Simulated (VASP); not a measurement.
# NaAl8 in VASP: single point with PBE+D3(BJ)

Aim: the single point of NaAl8 with PBE+D3(BJ).

Program: VASP 6.6.1. These are calculated values, not measurements. Logs are shortened: lines on timing, memory, paths and dates and some standing lists are left out, and cuts for length are marked.

### 1 The cell of the first run

The cell holds a slab with vacuum, 18 atoms: a = 5.728 Å, b = 5.728 Å, c = 22.575 Å, α = 90.00°, β = 90.00°, γ = 90.00°.

### 2 Single point, PBE+D3(BJ)

Contents of INCAR:

```
ALGO = Normal
EDIFF = 1E-6
ENCUT = 400
GGA = PE
GGA_COMPAT = False
ISIF = 2
ISMEAR = 1
IVDW = 12
LASPH = True
LCHARG = True
LELF = True
LREAL = False
LVHAR = True
LWAVE = False
NBANDS = 46
NELM = 120
NELMDL = -8
PREC = Accurate
SIGMA = 0.1
```

Contents of KPOINTS:

```
k-points
0
Gamma
  6 6 1
```

Contents of POSCAR:

```
NaAl8
1.0
    5.7275649276      0.0000000000      0.0000000000
    0.0000000000      5.7275649276      0.0000000000
    0.0000000000      0.0000000000     22.5750000000
Al Na
16 2
Direct
    0.2500000000      0.2500000000      0.1107419700
    0.7500000000      0.2500000000      0.1107419700
    0.2500000000      0.7500000000      0.1107419700
    0.7500000000      0.7500000000      0.1107419700
    0.0000000000      0.0000000000      0.2004429700
    0.5000000000      0.0000000000      0.2004429700
    0.0000000000      0.5000000000      0.2004429700
    0.5000000000      0.5000000000      0.2004429700
    0.2499307863      0.2499497560      0.2872969050
    0.7499820359      0.2499556642      0.2874315292
    0.2499435794      0.7499163132      0.2874420505
    0.7499357120      0.7499398343      0.2873026604
   -0.0001488684     -0.0001570058      0.3753007441
    0.4998786605     -0.0001358521      0.3752546349
   -0.0001187855      0.4999056032      0.3752407686
    0.4997432031      0.4997817494      0.3753170579
   -0.2504109316     -0.2505611045      0.4830465262
    0.2497923436      0.2494914672      0.4830984941
```

Potentials or basis: VASP PAW PBE potentials, release 64 (Al, Na_pv).

Started as:

```sh
$ cat potpaw_PBE.64/Al/POTCAR potpaw_PBE.64/Na_pv/POTCAR > POTCAR
$ mpirun -np 1 vasp_std > vasp.out
```

OUTCAR:

```text
EDIFF = 1E-6
   ENCUT = 400
   GGA = PE
   ISIF = 2
   ISMEAR = 1
   IVDW = 12
   LASPH = True
   LREAL = False
   NELM = 120
   NELMDL = -8
   PREC = Accurate
 IVDW          = 12

 ion  position               nearest neighbor table
   1  0.250  0.250  0.111-   2 2.86   3 2.86   3 2.86   2 2.86   7 2.86   8 2.86   5 2.86   6 2.86

   2  0.750  0.250  0.111-   1 2.86   4 2.86   4 2.86   1 2.86   7 2.86   8 2.86   5 2.86   6 2.86

   3  0.250  0.750  0.111-   1 2.86   4 2.86   1 2.86   4 2.86   7 2.86   8 2.86   5 2.86   6 2.86

   4  0.750  0.750  0.111-   2 2.86   3 2.86   2 2.86   3 2.86   7 2.86   8 2.86   5 2.86   6 2.86

   5  0.000  0.000  0.200-   9 2.82  12 2.82  10 2.82  11 2.82   6 2.86   7 2.86   7 2.86   6 2.86
                             1 2.86   2 2.86   3 2.86   4 2.86
   6  0.500  0.000  0.200-   9 2.82  12 2.82  10 2.82  11 2.82   5 2.86   8 2.86   8 2.86   5 2.86
                             1 2.86   2 2.86   3 2.86   4 2.86
   7  0.000  0.500  0.200-   9 2.82  12 2.82  11 2.82  10 2.82   5 2.86   8 2.86   5 2.86   8 2.86
                             1 2.86   2 2.86   3 2.86   4 2.86
   8  0.500  0.500  0.200-  12 2.82   9 2.82  10 2.82  11 2.82   6 2.86   7 2.86   6 2.86   7 2.86
                             1 2.86   2 2.86   3 2.86   4 2.86
   9  0.250  0.250  0.287-   5 2.82   7 2.82   6 2.82   8 2.82  15 2.84  16 2.84  14 2.84  13 2.84
                            10 2.86  11 2.86  11 2.86  10 2.86
  10  0.750  0.250  0.287-   6 2.82   5 2.82   8 2.82   7 2.82  15 2.83  14 2.83  13 2.83  16 2.84
                             9 2.86  12 2.86  12 2.86   9 2.86
  11  0.250  0.750  0.287-   7 2.82   8 2.82   5 2.82   6 2.82  14 2.83  15 2.83  13 2.83  16 2.83
                             9 2.86  12 2.86  12 2.86   9 2.86
[... 4 lines left out ...]
  14  0.500  1.000  0.375-  11 2.83  10 2.83  12 2.84   9 2.84  16 2.86  13 2.86  13 2.86  16 2.86

  15  1.000  0.500  0.375-  10 2.83  11 2.83  12 2.84   9 2.84  16 2.86  13 2.86  13 2.86  16 2.86

  16  0.500  0.500  0.375-  11 2.83  10 2.84   9 2.84  12 2.84  15 2.86  14 2.86  14 2.86  15 2.86

  17  0.750  0.749  0.483-
  18  0.250  0.249  0.483-

  LATTYP: Found a simple tetragonal cell.
 ALAT       =     5.7275649276
 C/A-ratio  =     3.9414655766

  Lattice vectors:

 A1 = (   5.7275649276,   0.0000000000,   0.0000000000)
 A2 = (   0.0000000000,   5.7275649276,   0.0000000000)
 A3 = (   0.0000000000,   0.0000000000,  22.5750000000)

Analysis of symmetry for initial positions (statically):
=====================================================================
 Subroutine PRICEL returns:
 Original cell was already a primitive cell.

 Routine SETGRP: Setting up the symmetry group for a
 simple tetragonal supercell.

 Subroutine GETGRP returns: Found  1 space group operations
 (whereof  1 operations were pure point group operations)
 out of a pool of 16 trial point group operations.

The static configuration has the point symmetry C_1 .

Analysis of symmetry for dynamics (positions and initial velocities):
=====================================================================
 Subroutine PRICEL returns:
 Original cell was already a primitive cell.

 Routine SETGRP: Setting up the symmetry group for a
 simple tetragonal supercell.

 Subroutine GETGRP returns: Found  1 space group operations
 (whereof  1 operations were pure point group operations)
 out of a pool of 16 trial point group operations.

The dynamic configuration has the point symmetry C_1 .

 Subroutine INISYM returns: Found  1 space group operations
 (whereof  1 operations are pure point group operations),
 and found     1 'primitive' translations

----------------------------------------------------------------------------------------

                                     Primitive cell

  volume of cell :     740.5729

  direct lattice vectors                    reciprocal lattice vectors
     5.727564928  0.000000000  0.000000000     0.174594267  0.000000000  0.000000000
     0.000000000  5.727564928  0.000000000     0.000000000  0.174594267  0.000000000
     0.000000000  0.000000000 22.575000000     0.000000000  0.000000000  0.044296788

  length of vectors
     5.727564928  5.727564928 22.575000000     0.174594267  0.174594267  0.044296788

  position of ions in fractional coordinates (direct lattice)
     0.250000000  0.250000000  0.110741970
     0.750000000  0.250000000  0.110741970
     0.250000000  0.750000000  0.110741970
     0.750000000  0.750000000  0.110741970
     0.000000000  0.000000000  0.200442970
     0.500000000  0.000000000  0.200442970
[... 10 lines left out ...]
     0.749589068  0.749438895  0.483046526
     0.249792344  0.249491467  0.483098494

  ion indices of the primitive-cell ions
   primitive index   ion index
                 1           1
                 2           2
                 3           3
                 4           4
                 5           5
                 6           6
[... 10 lines left out ...]
                17          17
                18          18

----------------------------------------------------------------------------------------

 KPOINTS: k-points

Automatic generation of k-mesh.
 Grid dimensions read from file:
 generate k-points for:    6    6    1

 Generating k-lattice:

  Cartesian coordinates                     Fractional coordinates (reciprocal lattice)
     0.029099044  0.000000000  0.000000000     0.166666667  0.000000000  0.000000000
     0.000000000  0.029099044  0.000000000     0.000000000  0.166666667  0.000000000
     0.000000000  0.000000000  0.044296788     0.000000000  0.000000000  1.000000000

  Length of vectors
     0.029099044  0.029099044  0.044296788

  Shift w.r.t. Gamma in fractional coordinates (k-lattice)
     0.000000000  0.000000000  0.000000000

 Subroutine IBZKPT returns following result:
 ===========================================

 Found     20 irreducible k-points:

 Following reciprocal coordinates:
            Coordinates               Weight
  0.000000  0.000000  0.000000      1.000000
  0.166667  0.000000  0.000000      2.000000
  0.000000  0.166667  0.000000      2.000000
  0.333333  0.000000  0.000000      2.000000
  0.000000  0.333333  0.000000      2.000000
  0.500000  0.000000  0.000000      1.000000
[... 12 lines left out ...]
 -0.333333  0.500000  0.000000      2.000000
  0.500000  0.500000  0.000000      1.000000
   k-points           NKPTS =     20   k-points in BZ     NKDIM =     20   number of bands    NBANDS=     46
   number of dos      NEDOS =    301   number of ions     NIONS =     18
   total plane-waves  NPLWV = 240000
   dimension x,y,z NGX =    40 NGY =   40 NGZ =  150
   dimension x,y,z NGXF=    80 NGYF=   80 NGZF=  300
   ions per type =              16   2
   NGX,Y,Z   is equivalent  to a cutoff of  11.61, 11.61, 11.05 a.u.
   NGXF,Y,Z  is equivalent  to a cutoff of  23.22, 23.22, 22.09 a.u.
 SYSTEM =  unknown system
   PREC   = accura    normal or accurate (medium, high low for compatibility)
   ISTART =      0    job   : 0-new  1-cont  2-samecut
   ICHARG =      2    charge: 1-file 2-atom 10-const
   ISPIN  =      1    spin polarized calculation?
   LNONCOLLINEAR =      F non collinear calculations
   LSORBIT =      F    spin-orbit coupling
   LASPH  =      T    aspherical Exc in radial PAW
   ENCUT  =  400.0 eV  29.40 Ry    5.42 a.u.   9.34  9.34 36.81*2*pi/ulx,y,z
   NELM   =    120;   NELMIN=  2; NELMDL= -8     # of ELM steps
   EDIFF  = 0.1E-05   stopping-criterion for ELM
   LREAL  =      F    real-space projection
   EDIFFG = 0.1E-04   stopping-criterion for IOM
   NSW    =      0    number of steps for IOM
   IBRION =     -1    ionic relax: 0-MD 1-quasi-New 2-CG
   NFREE  =      0    steps in history (QN), initial steepest desc. (CG)
   ISIF   =      2    stress and relaxation
   ISYM   =      2    0-nonsym 1-usesym 2-fastsym
   POTIM  = 0.5000    time-step for ionic-motion
   TEBEG  =    0.0;   TEEND  =   0.0 temperature during run
   PSTRESS=    0.0 pullay stress
   NELECT =      62.0000    total number of electrons
   NUPDOWN=      -1.0000    fix difference up-down
   EMIN   =  10.00;   EMAX   =-10.00  energy-range for DOS
   EFERMI =   0.00;   METHOD = LEGACY
   ISMEAR =     1;   SIGMA  =   0.10  broadening in eV -4-tet -1-fermi 0-gaus
   EFERMI_NEDOS =   21; number of points for ismear=-14 and -15
   IALGO  =     38    algorithm
   IMIX   =      4    mixing-type and parameters
     AMIX     =   0.40;   BMIX     =  1.00
     AMIX_MAG =   1.60;   BMIX_MAG =  1.00
  volume/ion in A,a.u.               =      41.14       277.65
  Fermi-wavevector in a.u.,A,eV,Ry     =   0.716170  1.353365  6.978421  0.512899
  Thomas-Fermi vector in A             =   1.804521
   LORBIT       =      0    0 simple, 1 ext, 2 COOP (PROOUT), +10 PAW based schemes
   GGA     = PE    functional components
   LHFCALC =     F    Hartree Fock is set to
   AEXX    =    0.0000 exact exchange contribution
   IVDW    =    12    specifies the selected vdW correction
   LEPSILON=     F    determine dielectric tensor
   LRPA    =     F    only Hartree local field effects (RPA)
 non-spin polarized calculation
 Methfessel and Paxton  Order N= 1 SIGMA  =   0.10
  energy-cutoff  :      400.00
  volume of cell :      740.57
 maximum number of plane-waves:     13501
 NGX is ok and might be reduce to    40
   NGX = 19   NGY = 19   NGZ = 73

 number of electron      61.9999996 magnetization

 Free energy of the ion-electron system (eV)
  ---------------------------------------------------
  ext. energy  EPLUGINS =         0.00000000
  ---------------------------------------------------
  free energy    TOTEN  =       -59.27321642 eV

  energy without entropy =      -59.26682497  energy(sigma->0) =      -59.27108593

 E-fermi :   1.0921     XC(G=0):  -5.1526

 val. band max:        1.0915200543   @ k =   0.0000   0.0000   0.0000
 cond. band min:       1.0947062059   @ k =   0.1667   0.0000   0.0000
 fundamental gap:      0.0031861516
 Fermi energy:         1.0921132420

 k-point     1 :       0.0000    0.0000    0.0000
  band No.  band energies     occupation
      1     -24.0160      2.00000
      2     -24.0140      2.00000
      3     -24.0090      2.00000
      4     -24.0090      2.00000
      5     -24.0019      2.00000
      6     -24.0019      2.00000
[... 909 lines left out ...]
     42       3.0075     -0.00000
     43       3.4464      0.00000
 [bands above 43 left out]

------------------------ aborting loop because EDIFF is reached ----------------------------------------

 Edisp (eV)   -4.37598

 E8    (eV) :    -2.0366

  FORCE on cell =-STRESS in cart. coord.  units (eV):
  Direction    XX          YY          ZZ          XY          YZ          ZX
  --------------------------------------------------------------------------------------
  -------------------------------------------------------------------------------------
  Total      -9.02716    -9.02715    -0.04776     0.00162     0.01045     0.00779
  in kB     -19.52963   -19.52959    -0.10332     0.00351     0.02260     0.01685
  external pressure =      -13.05 kB  Pullay stress =        0.00 kB

 VOLUME and BASIS-vectors are now :
 -----------------------------------------------------------------------------
  energy-cutoff  :      400.00
  volume of cell :      740.57
      direct lattice vectors                 reciprocal lattice vectors
     5.727564928  0.000000000  0.000000000     0.174594267  0.000000000  0.000000000
     0.000000000  5.727564928  0.000000000     0.000000000  0.174594267  0.000000000
     0.000000000  0.000000000 22.575000000     0.000000000  0.000000000  0.044296788

 POSITION                                       TOTAL-FORCE (eV/Angst)
 -----------------------------------------------------------------------------------
      1.43189      1.43189      2.50000        -0.000061      0.000101     -0.020189
      4.29567      1.43189      2.50000         0.000135     -0.000022     -0.014132
      1.43189      4.29567      2.50000        -0.000045      0.000032     -0.014071
      4.29567      4.29567      2.50000         0.000137      0.000137     -0.020225
      0.00000      0.00000      4.52500        -0.000185     -0.000693      0.013836
      2.86378      0.00000      4.52500        -0.000284     -0.000245      0.013864
[... 10 lines left out ...]
      4.29332      4.29246     10.90478         0.000719      0.000794      0.000183
      1.43070      1.42898     10.90595        -0.000498      0.000502     -0.001657
 -----------------------------------------------------------------------------------
    total drift:                               -0.000416     -0.000709      0.000252

  FREE ENERGIE OF THE ION-ELECTRON SYSTEM (eV)
  ---------------------------------------------------
  free  energy   TOTEN  =       -63.6491926737 eV

  energy  without entropy=      -63.6428012245  energy(sigma->0) =      -63.64706219
```

Wall time 15 min (1 thread of Intel Xeon Platinum 8559C (Emerald Rapids), shared host); peak memory 0.72 GiB.

What came out:

```yaml
Free_energy: -63.6492 eV
Largest_force: 0.020 eV/Å
Band_gap_on_the_k_mesh: zero (bands 31 and 32 overlap by 1.08 eV)
Dispersion_energy_per_atom: -0.243 eV
```

Forces on the atoms (eV/Å):
```
Al   0.000  0.000 -0.020
Al   0.000  0.000 -0.014
Al   0.000  0.000 -0.014
Al   0.000  0.000 -0.020
Al   0.000 -0.001  0.014
Al   0.000  0.000  0.014
Al   0.000  0.000  0.013
Al   0.000  0.000  0.014
Al   0.001 -0.001  0.002
Al  -0.002  0.000  0.002
Al   0.000  0.001  0.000
Al  -0.001  0.000  0.002
Al   0.000  0.001  0.001
Al   0.000  0.000  0.004
Al  -0.001 -0.001  0.006
Al   0.002  0.001 -0.001
Na   0.001  0.001  0.000
Na   0.000  0.001 -0.002
```

Levels at points of the mesh, in eV from the Fermi level:
```csv
k point,band 28,band 29,band 30,band 31,band 32,band 33
"(0.00, 0.00, 0.00)",-1.26,-1.23,-0.42,-0.28,-0.28,-0.13
"(0.50, 0.00, 0.00)",-1.31,-0.94,-0.94,0.43,0.43,0.70
"(0.00, 0.50, 0.00)",-1.31,-0.94,-0.94,0.43,0.43,0.70
"(0.50, 0.50, 0.00)",-0.27,-0.25,-0.25,0.80,0.80,0.82
```
